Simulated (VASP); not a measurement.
# Tl (Fm-3m) in VASP: notebook, part 3 of 3

VASP 6.6.1. Earlier steps stand in the parts before.

## 5. Electric field gradients, PBE

This run uses another cell than the first one, of 33.03 Å³/atom, 1.060 times its volume.

INCAR reads:

```
ALGO = Normal ; EDIFF = 1E-8
ENCUT = 520 ; GGA = PE
ISIF = 2 ; ISMEAR = -5
LASPH = True ; LCHARG = False
LEFG = True ; LREAL = False
LWAVE = False ; NBANDS = 12
NELM = 80 ; PREC = Accurate
SIGMA = 0.1
```

KPOINTS reads:

```
k-points
0
Gamma
  14 14 14
```

POSCAR reads:

```
Tl
1.0
    0.0000000000      2.5465559121      2.5465559121
    2.5465559121      0.0000000000      2.5465559121
    2.5465559121      2.5465559121      0.0000000000
Tl
1
Direct
    0.0000000000      0.0000000000      0.0000000000
```

Potentials or basis: VASP PAW PBE potentials, release 64 (Tl_d).

Run with:

```bash
> cat potpaw_PBE.64/Tl_d/POTCAR > POTCAR
> mpirun -np 1 vasp_std > vasp.out
```

OUTCAR:

```text
EDIFF = 1E-8
   ENCUT = 520
   GGA = PE
   ISIF = 2
   ISMEAR = -5
   LASPH = True
   LREAL = False
   NELM = 80
   PREC = Accurate

 ion  position               nearest neighbor table
   1  0.000  0.000  0.000-

  LATTYP: Found a face centered cubic cell.
 ALAT       =     5.0931118242

  Lattice vectors:

 A1 = (   0.0000000000,   2.5465559121,   2.5465559121)
 A2 = (   2.5465559121,   0.0000000000,   2.5465559121)
 A3 = (   2.5465559121,   2.5465559121,   0.0000000000)

Analysis of symmetry for initial positions (statically):
=====================================================================
 Subroutine PRICEL returns:
 Original cell was already a primitive cell.

 Routine SETGRP: Setting up the symmetry group for a
 face centered cubic supercell.

 Subroutine GETGRP returns: Found 48 space group operations
 (whereof 48 operations were pure point group operations)
 out of a pool of 48 trial point group operations.

The static configuration has the point symmetry O_h .

Analysis of symmetry for dynamics (positions and initial velocities):
=====================================================================
 Subroutine PRICEL returns:
 Original cell was already a primitive cell.

 Routine SETGRP: Setting up the symmetry group for a
 face centered cubic supercell.

 Subroutine GETGRP returns: Found 48 space group operations
 (whereof 48 operations were pure point group operations)
 out of a pool of 48 trial point group operations.

The dynamic configuration has the point symmetry O_h .

[... 161 lines left out ...]
      7      14.2395      0.00000
      8      14.2395      0.00000
      9      14.2395      0.00000
     10      15.8788      0.00000
     11      17.7361      0.00000
     12      18.9469      0.00000
[... 331 lines left out ...]
 k-point    24 :       0.2857    0.1429    0.0000
  band No.  band energies     occupation
      1      -6.3591      2.00000
      2      -6.2221      2.00000
      3      -6.1800      2.00000
      4      -6.1362      2.00000
      5      -6.0139      2.00000
      6      -2.5551      2.00000
      7       8.2987      0.00000
      8      11.5983      0.00000
      9      11.9140      0.00000
     10      14.7814      0.00000
     11      16.3846      0.00000
     12      20.1743      0.00000

 [... further k-points ...]

------------------------ aborting loop because EDIFF is reached ----------------------------------------

  FORCE on cell =-STRESS in cart. coord.  units (eV):
  Direction    XX          YY          ZZ          XY          YZ          ZX
  --------------------------------------------------------------------------------------
  -------------------------------------------------------------------------------------
  Total       -0.3081300     -0.3081300     -0.3081300      0.0000000      0.0000000     -0.0000000
  in kB      -14.9470290    -14.9470290    -14.9470290      0.0000000      0.0000000     -0.0000000
  external PRESSURE =     -14.9470290 kB  Pullay stress =       0.0000000 kB

 VOLUME and BASIS-vectors are now :
 -----------------------------------------------------------------------------
  energy-cutoff  :      520.00
  volume of cell :       33.03
      direct lattice vectors                 reciprocal lattice vectors
     0.000000000  2.546555912  2.546555912    -0.196343618  0.196343618  0.196343618
     2.546555912  0.000000000  2.546555912     0.196343618 -0.196343618  0.196343618
     2.546555912  2.546555912  0.000000000     0.196343618  0.196343618 -0.196343618

 POSITION                                       TOTAL-FORCE (eV/Angst)
 -----------------------------------------------------------------------------------
      0.00000      0.00000      0.00000         0.000000     -0.000000      0.000000
 -----------------------------------------------------------------------------------
    total drift:                               -0.000000      0.000000     -0.000000

  FREE ENERGIE OF THE ION-ELECTRON SYSTEM (eV)
  ---------------------------------------------------
  free  energy   TOTEN  =        -2.1981996965 eV

  energy  without entropy=       -2.1981996965  energy(sigma->0) =       -2.19819970

 Electric field gradients (V/A^2)
---------------------------------------------------------------------
 ion       V_xx      V_yy      V_zz      V_xy      V_xz      V_yz
---------------------------------------------------------------------
   1       0.000    -0.000     0.000    -0.001    -0.001    -0.001
---------------------------------------------------------------------

 Electric field gradients after diagonalization (V/A^2)
 (convention: |V_zz| > |V_xx| > |V_yy|)
----------------------------------------------------------------------
 ion       V_xx      V_yy      V_zz     asymmetry (V_yy - V_xx)/ V_zz
----------------------------------------------------------------------
   1       0.001     0.001    -0.001       0.000
----------------------------------------------------------------------

           NMR quadrupolar parameters

 Cq : quadrupolar parameter    Cq=e*Q*V_zz/h
 eta: asymmetry parameters     (V_yy - V_xx)/ V_zz
 Q  : nuclear electric quadrupole moment in mb (millibarn)
----------------------------------------------------------------------
 ion       Cq(MHz)       eta       Q (mb)
----------------------------------------------------------------------
   1      -0.000       0.000       1.000
----------------------------------------------------------------------
```

stdout:

```text
POSCAR found type information on POSCAR Tl
 POSCAR found :  1 types and       1 ions
 scaLAPACK will be used
 LDA part: xc-table for (Slater+PW92), standard interpolation
 POSCAR, INCAR and KPOINTS ok, starting setup
 FFT: planning ... GRIDC
 FFT: planning ... GRID_SOFT
 FFT: planning ... GRID
 WAVECAR not read
 entering main loop
ion   1

 -----------------------------------------------------------------------------
|                                                                             |
|           W    W    AA    RRRRR   N    N  II  N    N   GGGG   !!!           |
|           W    W   A  A   R    R  NN   N  II  NN   N  G    G  !!!           |
|           W    W  A    A  R    R  N N  N  II  N N  N  G       !!!           |
|           W WW W  AAAAAA  RRRRR   N  N N  II  N  N N  G  GGG   !            |
|           WW  WW  A    A  R   R   N   NN  II  N   NN  G    G                |
|           W    W  A    A  R    R  N    N  II  N    N   GGGG   !!!           |
|                                                                             |
|     Tetrahedron method does not include variations of the Fermi             |
|     occupations, so forces and stress will be inaccurate. We suggest        |
|     using a different smearing scheme ISMEAR = 1 or 2 for metals in         |
|     relaxations.                                                            |
|                                                                             |
 -----------------------------------------------------------------------------
```

Run time: 71 s. Hardware: 1 thread of AMD EPYC 7R13, shared host; peak memory 0.15 GiB.

What came out:

| Property | Result |
| --- | --- |
| Free energy | -2.1982 eV |
| Pressure | -1.5 GPa |

Caveat: without QUAD_EFG the Cq values of the log hold for a quadrupole moment of 1 mb, not for the nuclei; spin-orbit coupling is left out, which moves the levels of the heavy elements; tetrahedron occupations give inexact forces and stress in metals.

## 6. Density of states, PBE

POSCAR reads:

```
Tl
1.0
    0.0000000000      2.4975714861      2.4975714861
    2.4975714861      0.0000000000      2.4975714861
    2.4975714861      2.4975714861      0.0000000000
Tl
1
Direct
    0.0000000000      0.0000000000      0.0000000000
```

INCAR.step1 reads:

```
SYSTEM = Tl
ALGO = Normal ; EDIFF = 1E-6
ENCUT = 520 ; GGA = PE
ISIF = 2 ; ISMEAR = -1
LASPH = .TRUE. ; LCHARG = .TRUE.
LREAL = .FALSE. ; LWAVE = .FALSE.
NBANDS = 12 ; NELM = 100
PREC = Accurate ; SIGMA = 0.08
```

KPOINTS.step1 reads:

```
k-points
0
G
  14 14 14
  0 0 0
```

INCAR.step2 reads:

```
SYSTEM = Tl
ALGO = Normal ; EDIFF = 1E-6
ENCUT = 520 ; GGA = PE
ICHARG = 11 ; ISIF = 2
ISMEAR = -5 ; LASPH = .TRUE.
LCHARG = .FALSE. ; LORBIT = 10
LREAL = .FALSE. ; LWAVE = .FALSE.
NEDOS = 2001 ; NELM = 100
PREC = Accurate ; SIGMA = 0.08
```

KPOINTS.step2 reads:

```
k-points
0
G
  21 21 21
  0 0 0
```

Potentials or basis: VASP PAW PBE potentials, release 64 (Tl_d).

Run with:

```bash
> cat potpaw_PBE.64/Tl_d/POTCAR > POTCAR
> cp INCAR.step1 INCAR
> cp KPOINTS.step1 KPOINTS
> mpirun -np 1 vasp_std > vasp.out
> cp INCAR.step2 INCAR
> cp KPOINTS.step2 KPOINTS
> mpirun -np 1 vasp_std > vasp.out
```

OUTCAR:

```text
SYSTEM = Tl
   EDIFF = 1E-6
   ENCUT = 520
   GGA = PE
   ICHARG = 11
   ISIF = 2
   ISMEAR = -5
   LASPH = .TRUE.
   LORBIT = 10
   LREAL = .FALSE.
   NELM = 100
   PREC = Accurate

 ion  position               nearest neighbor table
   1  0.000  0.000  0.000-

  LATTYP: Found a face centered cubic cell.
 ALAT       =     4.9951429722

  Lattice vectors:

[... 498 lines left out ...]
------------------------ aborting loop because EDIFF is reached ----------------------------------------

  FORCE on cell =-STRESS in cart. coord.  units (eV):
  Direction    XX          YY          ZZ          XY          YZ          ZX
  --------------------------------------------------------------------------------------
  -------------------------------------------------------------------------------------
  Total       -0.0568272     -0.0568272     -0.0568272     -0.0000000     -0.0000000      0.0000000
  in kB       -2.9220200     -2.9220200     -2.9220200     -0.0000000     -0.0000000      0.0000000
  external PRESSURE =      -2.9220200 kB  Pullay stress =       0.0000000 kB

 VOLUME and BASIS-vectors are now :
 -----------------------------------------------------------------------------
  energy-cutoff  :      520.00
  volume of cell :       31.16
      direct lattice vectors                 reciprocal lattice vectors
     0.000000000  2.497571486  2.497571486    -0.200194470  0.200194470  0.200194470
     2.497571486  0.000000000  2.497571486     0.200194470 -0.200194470  0.200194470
     2.497571486  2.497571486  0.000000000     0.200194470  0.200194470 -0.200194470

 POSITION                                       TOTAL-FORCE (eV/Angst)
 -----------------------------------------------------------------------------------
      0.00000      0.00000      0.00000         0.000000      0.000000      0.000000
 -----------------------------------------------------------------------------------
    total drift:                                0.000000      0.000000      0.000000

  FREE ENERGIE OF THE ION-ELECTRON SYSTEM (eV)
  ---------------------------------------------------
  free  energy   TOTEN  =        -2.2066164906 eV

  energy  without entropy=       -2.2066164906  energy(sigma->0) =       -2.20661649

 total charge

# of ion       s       p       d       tot
------------------------------------------
    1        1.182   0.362   9.638  11.182
```

OUTCAR.step1:

```text
SYSTEM = Tl
   EDIFF = 1E-6
   ENCUT = 520
   GGA = PE
   ISIF = 2
   ISMEAR = -1
   LASPH = .TRUE.
[... 577 lines left out ...]
 -----------------------------------------------------------------------------------
      0.00000      0.00000      0.00000         0.000000      0.000000      0.000000
 -----------------------------------------------------------------------------------
    total drift:                               -0.000000     -0.000000     -0.000000

  FREE ENERGIE OF THE ION-ELECTRON SYSTEM (eV)
  ---------------------------------------------------
  free  energy   TOTEN  =        -2.2128919551 eV

  energy  without entropy=       -2.1993748510  energy(sigma->0) =       -2.20613340
```

Wall time 2.4 min (1 thread of AMD EPYC 7R13, shared host); peak memory 0.19 GiB.

Results:

* Valence electrons inside the program's atomic spheres: Tl 11.18

Levels at points of the mesh, in eV from the Fermi level:
```tsv
k point	band 2	band 3	band 4	band 5	band 6	band 7	band 8	band 9	band 10
(0.00, 0.00, 0.00)	-11.46	-11.46	-11.24	-11.24	-9.44	9.61	9.61	9.61	10.87
```

Caveat: spin-orbit coupling is left out, which moves the levels of the heavy elements; tetrahedron occupations give inexact forces and stress in metals.

## 7. Summary

```tsv
task	cell	smearing	k mesh for the DOS	occupations for the DOS	gap on the mesh (eV)	pressure (GPa)
electric field gradients	a = 3.532 Å, angles 60.0°, 1 atom	fermi-dirac 0.08 eV	-	-	none	0.0
electric field gradients	a = 3.567 Å, angles 60.0°, 1 atom	fermi-dirac 0.08 eV	-	-	none	-0.8
electric field gradients	a = 3.601 Å, angles 60.0°, 1 atom	fermi-dirac 0.08 eV	-	-	none	-1.4
electric field gradients	a = 3.601 Å, angles 60.0°, 1 atom	tetrahedron	-	-	none	-1.5
density of states	a = 3.532 Å, angles 60.0°, 1 atom	fermi-dirac 0.08 eV	21 × 21 × 21	tetrahedron	-	-
```

Alike in all rows: level PBE; potentials or basis VASP PAW PBE potentials, release 64 (Tl_d); no spin polarisation; k mesh 14 × 14 × 14; cutoff (eV) 520.

Caveats: spin-orbit coupling is left out, which moves the levels of the heavy elements; tetrahedron occupations give inexact forces and stress in metals (some runs).

Total energies depend on the potentials used, so only differences within one code and one set of settings carry meaning.
